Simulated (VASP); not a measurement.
# LiW (P-6m2) in VASP: relaxation of cell and atoms with PBE

Aim: the relaxation of cell and atoms of LiW with PBE.

Program: VASP 6.6.1. These are calculated values, not measurements. Logs are shortened: lines on timing, memory, paths and dates and some standing lists are left out, and cuts for length are marked.

## 1. The cell of the first run

Symmetry: P-6m2, No. 187, hexagonal system. The conventional cell has a = 2.702 Å, b = 2.702 Å, c = 4.986 Å, α = 90.00°, β = 90.00°, γ = 120.00°. Li (site symmetry -6m2) has 6 Li at 2.70 Å and 6 W at 2.94 Å within 3.6 Å. W (site symmetry -6m2) has 6 W at 2.70 Å and 6 Li at 2.94 Å within 3.6 Å.

The cell was generated, and may not be a known phase.

## 2. Relaxation of cell and atoms, PBE

INCAR reads:

```
  PREC = Accurate
  ENCUT = 750
  EDIFF = 1E-7
  ISMEAR = 0
  SIGMA = 0.1
  LREAL = False
  LASPH = True
  NELM = 120
  ALGO = Normal
  ISIF = 3
  LWAVE = False
  LCHARG = False
  GGA = PE
  IBRION = 2
  NSW = 100
  EDIFFG = -0.01
  GGA_COMPAT = False
  NELMIN = 4
```

KPOINTS reads:

```
Automatic mesh
0
Gamma
  24 24 12
```

POSCAR reads:

```
LiW
1.0
    2.7015833027      0.0000000000      0.0000000000
   -1.3507916513      2.3396397705      0.0000000000
    0.0000000000      0.0000000000      4.9863884949
Li W
1 1
Direct
    0.3333333333      0.6666666667      0.0000000000
    0.6666666667      0.3333333333      0.5000000000
```

Potentials or basis: VASP PAW PBE potentials, release 64 (Li_sv, W_sv).

Started as:

```console
$ cat potpaw_PBE.64/Li_sv/POTCAR potpaw_PBE.64/W_sv/POTCAR > POTCAR
$ mpirun -np 1 vasp_std > vasp.out
```

OUTCAR:

```text
PREC = Accurate
   ENCUT = 750
   EDIFF = 1E-7
   ISMEAR = 0
   LREAL = False
   LASPH = True
   NELM = 120
   ISIF = 3
   GGA = PE
   IBRION = 2
   NSW = 100
   EDIFFG = -0.01
   NELMIN = 4

 ion  position               nearest neighbor table
   1  0.333  0.667  0.000-   2 2.94   2 2.94   2 2.94   2 2.94   2 2.94   2 2.94
   2  0.667  0.333  0.500-   1 2.94   1 2.94   1 2.94   1 2.94   1 2.94   1 2.94

  LATTYP: Found a hexagonal cell.
 ALAT       =     2.7015833027
 C/A-ratio  =     1.8457282031

  Lattice vectors:

 A1 = (   2.7015833027,   0.0000000000,   0.0000000000)
 A2 = (  -1.3507916513,   2.3396397705,   0.0000000000)
 A3 = (   0.0000000000,   0.0000000000,   4.9863884949)

Analysis of symmetry for initial positions (statically):
=====================================================================
 Subroutine PRICEL returns:
 Original cell was already a primitive cell.

 Routine SETGRP: Setting up the symmetry group for a
 hexagonal supercell.

 Subroutine GETGRP returns: Found 12 space group operations
 (whereof 12 operations were pure point group operations)
 out of a pool of 24 trial point group operations.

The static configuration has the point symmetry D_3h.

Analysis of symmetry for dynamics (positions and initial velocities):
=====================================================================
 Subroutine PRICEL returns:
 Original cell was already a primitive cell.

 Routine SETGRP: Setting up the symmetry group for a
 hexagonal supercell.

 Subroutine GETGRP returns: Found 12 space group operations
 (whereof 12 operations were pure point group operations)
 out of a pool of 24 trial point group operations.

The dynamic configuration has the point symmetry D_3h.

 Subroutine INISYM returns: Found 12 space group operations
 (whereof 12 operations are pure point group operations),
 and found     1 'primitive' translations

----------------------------------------------------------------------------------------

                                     Primitive cell

  volume of cell :      31.5176

  direct lattice vectors                    reciprocal lattice vectors
     2.701583303  0.000000000  0.000000000     0.370153309  0.213708113  0.000000000
    -1.350791651  2.339639770  0.000000000     0.000000000  0.427416226  0.000000000
     0.000000000  0.000000000  4.986388495     0.000000000  0.000000000  0.200545946

  length of vectors
[... 92 lines left out ...]
   PSTRESS=    0.0 pullay stress
   NELECT =      17.0000    total number of electrons
   NUPDOWN=      -1.0000    fix difference up-down
   EMIN   =  10.00;   EMAX   =-10.00  energy-range for DOS
   EFERMI =   0.00;   METHOD = LEGACY
   ISMEAR =     0;   SIGMA  =   0.10  broadening in eV -4-tet -1-fermi 0-gaus
   EFERMI_NEDOS =   21; number of points for ismear=-14 and -15
   IALGO  =     38    algorithm
   IMIX   =      4    mixing-type and parameters
     AMIX     =   0.40;   BMIX     =  1.00
     AMIX_MAG =   1.60;   BMIX_MAG =  1.00
  volume/ion in A,a.u.               =      15.76       106.35
  Fermi-wavevector in a.u.,A,eV,Ry     =   1.332621  2.518289 24.162296  1.775879
  Thomas-Fermi vector in A             =   2.461542
   LORBIT       =      0    0 simple, 1 ext, 2 COOP (PROOUT), +10 PAW based schemes
   GGA     = PE    functional components
   LHFCALC =     F    Hartree Fock is set to
   AEXX    =    0.0000 exact exchange contribution
   IVDW    =     0    specifies the selected vdW correction
   LEPSILON=     F    determine dielectric tensor
   LRPA    =     F    only Hartree local field effects (RPA)
 conjugate gradient relaxation of ions
 non-spin polarized calculation
 Gauss-broadening in eV      SIGMA  =   0.10
  energy-cutoff  :      750.00
  volume of cell :       31.52
 maximum number of plane-waves:      1506
   NGX = 13   NGY = 13   NGZ = 23

 number of electron      16.9999999 magnetization

 Free energy of the ion-electron system (eV)
  ---------------------------------------------------
  ext. energy  EPLUGINS =         0.00000000
  ---------------------------------------------------
  free energy    TOTEN  =       -13.82773721 eV

  energy without entropy =      -13.82046298  energy(sigma->0) =      -13.82410009

 E-fermi :   5.8712     XC(G=0): -10.8120

 val. band max:        5.8672527172   @ k =   0.2917   0.1667   0.1667
 cond. band min:       5.8713844626   @ k =   0.2500   0.2083   0.3333
 fundamental gap:      0.0041317454
 Fermi energy:         5.8711577765

 k-point     1 :       0.0000    0.0000    0.0000
  band No.  band energies     occupation
      1     -67.8465      2.00000
      2     -39.3921      2.00000
      3     -32.1772      2.00000
      4     -31.2755      2.00000
      5     -31.2755      2.00000
      6      -1.4001      2.00000
      7       2.6083      2.00000
      8       5.2962      2.00000
      9       5.8582      1.14566
     10       5.8582      1.14566
     11       9.6388      0.00000
     12       9.6388      0.00000
[... 331 lines left out ...]
 k-point    24 :       0.4583    0.0417    0.0000
  band No.  band energies     occupation
      1     -67.7067      2.00000
      2     -39.3437      2.00000
      3     -32.6872      2.00000
      4     -31.9591      2.00000
      5     -31.6264      2.00000
      6       1.2032      2.00000
      7       2.8943      2.00000
      8       4.9425      2.00000
      9       7.5260      0.00000
     10       8.0999      0.00000
     11      11.6717      0.00000
     12      12.3757      0.00000

 [... further k-points ...]

------------------------ aborting loop because EDIFF is reached ----------------------------------------

  FORCE on cell =-STRESS in cart. coord.  units (eV):
  Direction    XX          YY          ZZ          XY          YZ          ZX
  --------------------------------------------------------------------------------------
  -------------------------------------------------------------------------------------
  Total       -0.0133206     -0.0133206      0.0099166     -0.0000000     -0.0000000      0.0000000
  in kB       -0.6771453     -0.6771453      0.5041015     -0.0000000     -0.0000000      0.0000000
  external PRESSURE =      -0.2833964 kB  Pullay stress =       0.0000000 kB

 VOLUME and BASIS-vectors are now :
 -----------------------------------------------------------------------------
  energy-cutoff  :      750.00
  volume of cell :       31.52
      direct lattice vectors                 reciprocal lattice vectors
     2.701583303  0.000000000  0.000000000     0.370153309  0.213708113  0.000000000
    -1.350791651  2.339639770  0.000000000     0.000000000  0.427416226  0.000000000
     0.000000000  0.000000000  4.986388495     0.000000000  0.000000000  0.200545946

 POSITION                                       TOTAL-FORCE (eV/Angst)
 -----------------------------------------------------------------------------------
     -0.00000      1.55976      0.00000        -0.000000      0.000000      0.000000
      1.35079      0.77988      2.49319         0.000000     -0.000000      0.000000
 -----------------------------------------------------------------------------------
    total drift:                               -0.000000      0.000000      0.000000

  FREE ENERGIE OF THE ION-ELECTRON SYSTEM (eV)
  ---------------------------------------------------
  free  energy   TOTEN  =       -13.8277372068 eV

  energy  without entropy=      -13.8204629757  energy(sigma->0) =      -13.82410009

 reached required accuracy - stopping structural energy minimisation
```

CONTCAR:

```text
LiW
   1.00000000000000
     2.7015833027000000    0.0000000000000000    0.0000000000000000
    -1.3507916513000000    2.3396397704999998    0.0000000000000000
     0.0000000000000000    0.0000000000000000    4.9863884948999999
  Li              W
     1     1
Direct
     0.3333333332999970    0.6666666667000030    0.0000000000000000
     0.6666666667000030    0.3333333332999970    0.5000000000000000

  0.00000000E+00  0.00000000E+00  0.00000000E+00
  0.00000000E+00  0.00000000E+00  0.00000000E+00
```

It took 5.4 min on 1 thread of Oxide Virtual Turin-like, shared host; peak memory 0.39 GiB.

Results:

- Free energy: -13.8277 eV
- Pressure after relaxing: 0.0 GPa
- Band gap on the k mesh: zero (an odd number of electrons rules out a gap without spin polarisation)

Final structure:
```xyz
2
Lattice="2.7016 0.0000 0.0000 -1.3508 2.3396 0.0000 0.0000 0.0000 4.9864" Properties=species:S:1:pos:R:3 pbc="T T T"
Li    0.0000    1.5598    0.0000
W     1.3508    0.7799    2.4932
```

Levels at points of the mesh, in eV from the Fermi level:
| k point | band 5 | band 6 | band 7 | band 8 | band 9 | band 10 | band 11 | band 12 |
| --- | --- | --- | --- | --- | --- | --- | --- | --- |
| (0.00, 0.00, 0.00) | -37.15 | -7.27 | -3.26 | -0.57 | -0.01 | -0.01 | 3.77 | 3.77 |
| (0.50, 0.00, 0.00) | -37.48 | -4.76 | -3.01 | -0.92 | 1.72 | 2.38 | 6.15 | 6.38 |
| (0.00, 0.00, 0.50) | -37.15 | -7.11 | -2.60 | -2.20 | -0.01 | -0.01 | 3.74 | 3.74 |
| (0.50, 0.00, 0.50) | -37.48 | -4.72 | -3.16 | 0.66 | 1.55 | 2.29 | 2.33 | 6.55 |

Caveat: spin-orbit coupling is left out, which moves the levels of the heavy elements.
